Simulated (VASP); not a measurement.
# BaO (Fm-3m) in VASP: further runs

Runs on BaO. Level: LDA. Tasks: single point.

Program: VASP 6.6.1. These are calculated values, not measurements. Logs are shortened: lines on timing, memory, paths and dates and some standing lists are left out, and cuts for length are marked.

**1. The cell of the first run**

Symmetry: Fm-3m, No. 225, cubic system. The conventional cell has a = 5.463 Å, b = 5.463 Å, c = 5.463 Å, α = 90.00°, β = 90.00°, γ = 90.00°. Within 3.6 Å of Ba (site symmetry m-3m) lie 6 O at 2.73 Å. Within 3.6 Å of O (site symmetry m-3m) lie 6 Ba at 2.73 Å.

**2. Single point, LDA**

INCAR

```
SYSTEM = BaO
PREC = Accurate
ENCUT = 600
EDIFF = 1E-6
ISMEAR = -1
SIGMA = 0.05
LREAL = .FALSE.
LASPH = .TRUE.
NELM = 120
ALGO = Normal
ISIF = 2
LWAVE = .FALSE.
LCHARG = .TRUE.
GGA = CA
LELF = .TRUE.
LVHAR = .TRUE.
NBANDS = 15
GGA_COMPAT = .FALSE.
```

KPOINTS

```
regular mesh
0
G
  8 8 8
  0 0 0
```

POSCAR

```
BaO
1.0
    0.0000000000      2.7315430680      2.7315430680
    2.7315430680      0.0000000000      2.7315430680
    2.7315430680      2.7315430680      0.0000000000
Ba O
1 1
Direct
    0.0000000000      0.0000000000      0.0000000000
    0.5000000000      0.5000000000      0.5000000000
```

Potentials or basis: VASP PAW LDA potentials, release 64 (Ba_sv, O).

Launch:

```bash
cat potpaw_LDA.64/Ba_sv/POTCAR potpaw_LDA.64/O/POTCAR > POTCAR
mpirun -np 1 vasp_std > vasp.out
```

OUTCAR:

```text
SYSTEM = BaO
   PREC = Accurate
   ENCUT = 600
   EDIFF = 1E-6
   ISMEAR = -1
   LREAL = .FALSE.
   LASPH = .TRUE.
   NELM = 120
   ISIF = 2
   GGA = CA

 ion  position               nearest neighbor table
   1  0.000  0.000  0.000-   2 2.73   2 2.73   2 2.73   2 2.73   2 2.73   2 2.73
   2  0.500  0.500  0.500-   1 2.73   1 2.73   1 2.73   1 2.73   1 2.73   1 2.73

  LATTYP: Found a face centered cubic cell.
 ALAT       =     5.4630861360

  Lattice vectors:

 A1 = (   0.0000000000,   2.7315430680,   2.7315430680)
 A2 = (   2.7315430680,   0.0000000000,   2.7315430680)
 A3 = (   2.7315430680,   2.7315430680,   0.0000000000)

Analysis of symmetry for initial positions (statically):
=====================================================================
 Subroutine PRICEL returns:
 Original cell was already a primitive cell.

 Routine SETGRP: Setting up the symmetry group for a
 face centered cubic supercell.

 Subroutine GETGRP returns: Found 48 space group operations
 (whereof 48 operations were pure point group operations)
 out of a pool of 48 trial point group operations.

The static configuration has the point symmetry O_h .

Analysis of symmetry for dynamics (positions and initial velocities):
=====================================================================
 Subroutine PRICEL returns:
 Original cell was already a primitive cell.

 Routine SETGRP: Setting up the symmetry group for a
 face centered cubic supercell.

 Subroutine GETGRP returns: Found 48 space group operations
 (whereof 48 operations were pure point group operations)
 out of a pool of 48 trial point group operations.

The dynamic configuration has the point symmetry O_h .

 Subroutine INISYM returns: Found 48 space group operations
 (whereof 48 operations are pure point group operations),
 and found     1 'primitive' translations

----------------------------------------------------------------------------------------

                                     Primitive cell

  volume of cell :      40.7619

  direct lattice vectors                    reciprocal lattice vectors
     0.000000000  2.731543068  2.731543068    -0.183046720  0.183046720  0.183046720
     2.731543068  0.000000000  2.731543068     0.183046720 -0.183046720  0.183046720
     2.731543068  2.731543068  0.000000000     0.183046720  0.183046720 -0.183046720

  length of vectors
     3.862985253  3.862985253  3.862985253     0.317046220  0.317046220  0.317046220

[... 89 lines left out ...]
   TEBEG  =    0.0;   TEEND  =   0.0 temperature during run
   PSTRESS=    0.0 pullay stress
   NELECT =      16.0000    total number of electrons
   NUPDOWN=      -1.0000    fix difference up-down
   EMIN   =  10.00;   EMAX   =-10.00  energy-range for DOS
   EFERMI =   0.00;   METHOD = LEGACY
   ISMEAR =    -1;   SIGMA  =   0.05  broadening in eV -4-tet -1-fermi 0-gaus
   EFERMI_NEDOS =   21; number of points for ismear=-14 and -15
   IALGO  =     38    algorithm
   IMIX   =      4    mixing-type and parameters
     AMIX     =   0.40;   BMIX     =  1.00
     AMIX_MAG =   1.60;   BMIX_MAG =  1.00
  volume/ion in A,a.u.               =      20.38       137.54
  Fermi-wavevector in a.u.,A,eV,Ry     =   1.198662  2.265143 19.548726  1.436791
  Thomas-Fermi vector in A             =   2.334545
   LORBIT       =      0    0 simple, 1 ext, 2 COOP (PROOUT), +10 PAW based schemes
   GGA     = CA    functional components
   LHFCALC =     F    Hartree Fock is set to
   AEXX    =    0.0000 exact exchange contribution
   IVDW    =     0    specifies the selected vdW correction
   LEPSILON=     F    determine dielectric tensor
   LRPA    =     F    only Hartree local field effects (RPA)
 non-spin polarized calculation
  energy-cutoff  :      600.00
  volume of cell :       40.76
 maximum number of plane-waves:      1380
   NGX = 15   NGY = 15   NGZ = 15

 number of electron      15.9999997 magnetization

 Free energy of the ion-electron system (eV)
  ---------------------------------------------------
  ext. energy  EPLUGINS =         0.00000000
  ---------------------------------------------------
  free energy    TOTEN  =       -13.11150824 eV

  energy without entropy =      -13.11150824  energy(sigma->0) =      -13.11150824

 E-fermi :   2.6907     XC(G=0): -10.2580

 val. band max:        1.8423147486   @ k =   0.5000   0.5000   0.0000
 cond. band min:       3.5077553531   @ k =   0.5000   0.5000   0.0000
 fundamental gap:      1.6654406045
 Fermi energy:         2.6907129269

 k-point     1 :       0.0000    0.0000    0.0000
  band No.  band energies     occupation
      1     -23.9310      2.00000
      2     -12.9828      2.00000
      3      -8.3552      2.00000
      4      -8.3552      2.00000
      5      -8.3552      2.00000
      6       1.3622      2.00000
      7       1.3622      2.00000
      8       1.3622      2.00000
      9       5.3367      0.00000
     10       6.4056      0.00000
     11       6.4056      0.00000
     12       6.4056      0.00000
     13       8.8275      0.00000
     14       8.8275      0.00000
[... 401 lines left out ...]
      2     -13.6896      2.00000
      3      -9.0919      2.00000
      4      -9.0672      2.00000
      5      -8.4593      2.00000
      6       0.0765      2.00000
      7       0.7762      2.00000
      8       0.8394      2.00000
      9       6.5919      0.00000
     10       7.2169      0.00000
     11       9.8195      0.00000
     12       9.8934      0.00000
     13      12.1999      0.00000
     14      13.7811      0.00000
     15      14.1169      0.00000

 [... further k-points ...]

------------------------ aborting loop because EDIFF is reached ----------------------------------------

  FORCE on cell =-STRESS in cart. coord.  units (eV):
  Direction    XX          YY          ZZ          XY          YZ          ZX
  --------------------------------------------------------------------------------------
  -------------------------------------------------------------------------------------
  Total        0.1838030      0.1838030      0.1838030      0.0000000      0.0000000      0.0000000
  in kB        7.2245212      7.2245212      7.2245212      0.0000000      0.0000000      0.0000000
  external PRESSURE =       7.2245212 kB  Pullay stress =       0.0000000 kB

 VOLUME and BASIS-vectors are now :
 -----------------------------------------------------------------------------
  energy-cutoff  :      600.00
  volume of cell :       40.76
      direct lattice vectors                 reciprocal lattice vectors
     0.000000000  2.731543068  2.731543068    -0.183046720  0.183046720  0.183046720
     2.731543068  0.000000000  2.731543068     0.183046720 -0.183046720  0.183046720
     2.731543068  2.731543068  0.000000000     0.183046720  0.183046720 -0.183046720

 POSITION                                       TOTAL-FORCE (eV/Angst)
 -----------------------------------------------------------------------------------
      0.00000      0.00000      0.00000         0.000000      0.000000      0.000000
      2.73154      2.73154      2.73154        -0.000000     -0.000000     -0.000000
 -----------------------------------------------------------------------------------
    total drift:                                0.000000     -0.000000      0.000000

  FREE ENERGIE OF THE ION-ELECTRON SYSTEM (eV)
  ---------------------------------------------------
  free  energy   TOTEN  =       -13.1115082382 eV

  energy  without entropy=      -13.1115082364  energy(sigma->0) =      -13.11150824
```

OSZICAR:

```text
N       E                     dE             d eps       ncg     rms          rms(c)
DAV:   1     0.821018844665E+02    0.82102E+02   -0.86823E+03   878   0.112E+03
DAV:   2    -0.114649442729E+02   -0.93567E+02   -0.82420E+02  1183   0.212E+02
DAV:   3    -0.156465968245E+02   -0.41817E+01   -0.41476E+01  1113   0.444E+01
DAV:   4    -0.156988479467E+02   -0.52251E-01   -0.52242E-01  1047   0.494E+00
DAV:   5    -0.156999744722E+02   -0.11265E-02   -0.11265E-02  1080   0.627E-01    0.959E+00
DAV:   6    -0.134405148674E+02    0.22595E+01   -0.82986E+00   912   0.221E+01    0.652E+00
DAV:   7    -0.131750633187E+02    0.26545E+00   -0.67675E-01   976   0.634E+00    0.236E+00
DAV:   8    -0.131131159148E+02    0.61947E-01   -0.10422E-01  1101   0.296E+00    0.589E-01
DAV:   9    -0.131114824225E+02    0.16335E-02   -0.90683E-03   996   0.822E-01    0.192E-01
DAV:  10    -0.131115375132E+02   -0.55091E-04   -0.11363E-03  1017   0.278E-01    0.675E-02
DAV:  11    -0.131115162048E+02    0.21308E-04   -0.16352E-04   968   0.118E-01    0.310E-02
DAV:  12    -0.131115083286E+02    0.78762E-05   -0.75356E-06  1059   0.264E-02    0.306E-03
DAV:  13    -0.131115082382E+02    0.90457E-07   -0.58509E-07   603   0.563E-03
   1 F= -.13111508E+02 E0= -.13111508E+02  d E =-.179763E-08
```

stdout:

```text
POSCAR found type information on POSCAR BaO
 POSCAR found :  2 types and       2 ions
 scaLAPACK will be used
 LDA part: xc-table for (Slater(with rela. corr.)+CA(PZ))
 , standard interpolation
 POSCAR, INCAR and KPOINTS ok, starting setup
 FFT: planning ... GRIDC
 FFT: planning ... GRID_SOFT
 FFT: planning ... GRID
 WAVECAR not read
 entering main loop
```

Wall time 8 s (1 thread of Intel Xeon 6975P-C (Granite Rapids), shared host); peak memory 0.16 GiB.

Results:

```yaml
Free_energy: -13.1115 eV
Pressure: 0.7 GPa
Band_gap_on_the_k_mesh: 1.67 eV
```

Levels at points of the mesh, in eV from the valence-band top:
```
           k point  band 6  band 7  band 8  band 9  band 10  band 11
(0.00, 0.00, 0.00)   -0.48   -0.48   -0.48    3.49     4.56     4.56
(0.50, 0.00, 0.00)   -2.26   -1.72   -1.72    4.85     7.24     7.24
(0.50, 0.50, 0.00)   -0.23   -0.23    0.00    1.67     6.10     9.10
```

Caveat: spin-orbit coupling is left out, which moves the levels of the heavy elements. A k mesh can miss the band edges.

**3. Single point, LDA**

This run uses another cell than the first one, of 20.80 Å³/atom.

INCAR

```
PREC     = Accurate       # precision mode
ENCUT    = 600            # plane-wave cutoff, eV
EDIFF    = 1E-6           # SCF threshold, eV
ISMEAR   = -1             # smearing method
SIGMA    = 0.05           # smearing width, eV
LREAL    = False          # projectors in reciprocal space
LASPH    = True           # aspherical terms in the spheres
NELM     = 120            # most SCF steps
ALGO     = Normal         # electronic algorithm
ISIF     = 2              # what is computed and relaxed
LWAVE    = False          # write WAVECAR
LCHARG   = True           # write CHGCAR
GGA      = CA             # functional
LELF     = True           # ELF
LVHAR    = True         
NBANDS   = 15             # bands
GGA_COMPAT= False
```

KPOINTS

```
regular mesh
0
Gamma
  8 8 8
```

POSCAR

```
BaO
1.0
    0.0000000000      2.7500000000      2.7500000000
    2.7500000000      0.0000000000      2.7500000000
    2.7500000000      2.7500000000      0.0000000000
Ba O
1 1
Direct
    0.0000000000      0.0000000000      0.0000000000
    0.5000000000      0.5000000000      0.5000000000
```

Potentials or basis: VASP PAW LDA potentials, release 64 (Ba_sv, O).

Launch:

```bash
cat potpaw_LDA.64/Ba_sv/POTCAR potpaw_LDA.64/O/POTCAR > POTCAR
mpirun -np 1 vasp_std > vasp.out
```

OUTCAR:

```text
PREC = Accurate
   ENCUT = 600
   EDIFF = 1E-6
   ISMEAR = -1
   LREAL = False
   LASPH = True
   NELM = 120
   ISIF = 2
   GGA = CA

 ion  position               nearest neighbor table
   1  0.000  0.000  0.000-   2 2.75   2 2.75   2 2.75   2 2.75   2 2.75   2 2.75
   2  0.500  0.500  0.500-   1 2.75   1 2.75   1 2.75   1 2.75   1 2.75   1 2.75

  LATTYP: Found a face centered cubic cell.
 ALAT       =     5.5000000000

  Lattice vectors:

 A1 = (   0.0000000000,   2.7500000000,   2.7500000000)
 A2 = (   2.7500000000,   0.0000000000,   2.7500000000)
 A3 = (   2.7500000000,   2.7500000000,   0.0000000000)

Analysis of symmetry for initial positions (statically):
=====================================================================
 Subroutine PRICEL returns:
 Original cell was already a primitive cell.

 Routine SETGRP: Setting up the symmetry group for a
 face centered cubic supercell.

 Subroutine GETGRP returns: Found 48 space group operations
 (whereof 48 operations were pure point group operations)
 out of a pool of 48 trial point group operations.

[... 174 lines left out ...]
      5      -8.5374      2.00000
      6       1.2663      2.00000
      7       1.2663      2.00000
      8       1.2663      2.00000
      9       5.1005      0.00000
     10       6.2733      0.00000
     11       6.2733      0.00000
     12       6.2733      0.00000
     13       8.6422      0.00000
     14       8.6422      0.00000
[... 401 lines left out ...]
      2     -13.7268      2.00000
      3      -9.2314      2.00000
      4      -9.2106      2.00000
      5      -8.6404      2.00000
      6       0.0098      2.00000
      7       0.6755      2.00000
      8       0.7439      2.00000
      9       6.4357      0.00000
     10       7.0521      0.00000
     11       9.6011      0.00000
     12       9.6262      0.00000
     13      11.9151      0.00000
     14      13.4896      0.00000
     15      13.8009      0.00000

 [... further k-points ...]

------------------------ aborting loop because EDIFF is reached ----------------------------------------

  FORCE on cell =-STRESS in cart. coord.  units (eV):
  Direction    XX          YY          ZZ          XY          YZ          ZX
  --------------------------------------------------------------------------------------
  -------------------------------------------------------------------------------------
  Total       -0.2544574     -0.2544574     -0.2544574     -0.0000000      0.0000000      0.0000000
  in kB       -9.8016149     -9.8016149     -9.8016149     -0.0000000      0.0000000      0.0000000
  external PRESSURE =      -9.8016149 kB  Pullay stress =       0.0000000 kB

 VOLUME and BASIS-vectors are now :
 -----------------------------------------------------------------------------
  energy-cutoff  :      600.00
  volume of cell :       41.59
      direct lattice vectors                 reciprocal lattice vectors
     0.000000000  2.750000000  2.750000000    -0.181818182  0.181818182  0.181818182
     2.750000000  0.000000000  2.750000000     0.181818182 -0.181818182  0.181818182
     2.750000000  2.750000000  0.000000000     0.181818182  0.181818182 -0.181818182

 POSITION                                       TOTAL-FORCE (eV/Angst)
 -----------------------------------------------------------------------------------
      0.00000      0.00000      0.00000        -0.000000      0.000000     -0.000000
      2.75000      2.75000      2.75000         0.000000     -0.000000      0.000000
 -----------------------------------------------------------------------------------
    total drift:                                0.000000     -0.000000      0.000000

  FREE ENERGIE OF THE ION-ELECTRON SYSTEM (eV)
  ---------------------------------------------------
  free  energy   TOTEN  =       -13.1115386272 eV

  energy  without entropy=      -13.1115386263  energy(sigma->0) =      -13.11153863
```

OSZICAR:

```text
N       E                     dE             d eps       ncg     rms          rms(c)
DAV:   1     0.849971626672E+02    0.84997E+02   -0.88095E+03   870   0.113E+03
DAV:   2    -0.115791743301E+02   -0.96576E+02   -0.88091E+02  1197   0.210E+02
DAV:   3    -0.156303905077E+02   -0.40512E+01   -0.40286E+01  1092   0.434E+01
DAV:   4    -0.156875202618E+02   -0.57130E-01   -0.57115E-01  1005   0.511E+00
DAV:   5    -0.156887467635E+02   -0.12265E-02   -0.12265E-02  1124   0.662E-01    0.947E+00
DAV:   6    -0.134515391606E+02    0.22372E+01   -0.83684E+00   905   0.218E+01    0.647E+00
DAV:   7    -0.131760365689E+02    0.27550E+00   -0.70269E-01   990   0.640E+00    0.228E+00
DAV:   8    -0.131134856904E+02    0.62551E-01   -0.10739E-01  1108   0.299E+00    0.591E-01
DAV:   9    -0.131115023509E+02    0.19833E-02   -0.95132E-03  1010   0.844E-01    0.193E-01
DAV:  10    -0.131115677689E+02   -0.65418E-04   -0.11834E-03   996   0.281E-01    0.675E-02
DAV:  11    -0.131115473497E+02    0.20419E-04   -0.16860E-04   975   0.119E-01    0.319E-02
DAV:  12    -0.131115387403E+02    0.86095E-05   -0.79382E-06  1038   0.270E-02    0.338E-03
DAV:  13    -0.131115386272E+02    0.11308E-06   -0.67905E-07   611   0.591E-03
   1 F= -.13111539E+02 E0= -.13111539E+02  d E =-.871760E-09
```

Wall time 8.1 s (1 thread of Intel Xeon 6975P-C (Granite Rapids), shared host); peak memory 0.16 GiB.

What came out:

| Quantity | Value |
| --- | --- |
| Free energy | -13.1115 eV |
| Pressure | -1.0 GPa |
| Band gap on the k mesh | 1.75 eV |

Caveat: spin-orbit coupling is left out, which moves the levels of the heavy elements. A k mesh can miss the band edges.

**4. Single point, LDA**

This run uses another cell than the first one, of 21.21 Å³/atom.

INCAR

```
SYSTEM = BaO
PREC = Accurate
ENCUT = 600
EDIFF = 1E-6
ISMEAR = -1
SIGMA = 0.05
LREAL = .FALSE.
LASPH = .TRUE.
NELM = 120
ALGO = Normal
ISIF = 2
LWAVE = .FALSE.
LCHARG = .FALSE.
NBANDS = 15
GGA_COMPAT = .FALSE.
```

KPOINTS

```
Automatic mesh
0
G
  8 8 8
  0 0 0
```

POSCAR

```
BaO
1.0
    0.0000000000      2.7682124513      2.7682124513
    2.7682124513      0.0000000000      2.7682124513
    2.7682124513      2.7682124513      0.0000000000
Ba O
1 1
Direct
    0.0000000000      0.0000000000      0.0000000000
    0.5000000000      0.5000000000      0.5000000000
```

Launch:

```bash
cat potpaw_LDA.64/Ba_sv/POTCAR potpaw_LDA.64/O/POTCAR > POTCAR
mpirun -np 1 vasp_std > vasp.out
```

It took 7.6 s on 1 thread of Intel Xeon 6975P-C (Granite Rapids), shared host; peak memory 0.16 GiB.

It converged, with:

- Free energy: -13.1033 eV
- Pressure: -2.5 GPa
- Band gap on the k mesh: 1.82 eV

Levels at points of the mesh, in eV from the valence-band top:
```csv
k point,band 6,band 7,band 8,band 9,band 10,band 11
"(0.00, 0.00, 0.00)",-0.37,-0.37,-0.37,3.33,4.60,4.60
"(0.50, 0.00, 0.00)",-2.09,-1.52,-1.52,4.83,7.13,7.13
"(0.50, 0.50, 0.00)",-0.17,-0.17,0.00,1.82,5.95,8.93
```

Caveat: spin-orbit coupling is left out, which moves the levels of the heavy elements. A k mesh can miss the band edges.

**5. Summary**

```csv
cell,gap on the mesh (eV),pressure (GPa)
"a = 3.863 Å, angles 60.0°, 2 atoms",1.67,0.7
"a = 3.889 Å, angles 60.0°, 2 atoms",1.75,-1.0
"a = 3.915 Å, angles 60.0°, 2 atoms",1.82,-2.5
```

Alike in all rows: task single point; level LDA; potentials or basis VASP PAW LDA potentials, release 64 (Ba_sv, O); no spin polarisation; k mesh 8 × 8 × 8; cutoff (eV) 600; smearing fermi-dirac 0.05 eV.

Caveats: spin-orbit coupling is left out, which moves the levels of the heavy elements.

Absolute energies hang on the potentials; compare differences alone.
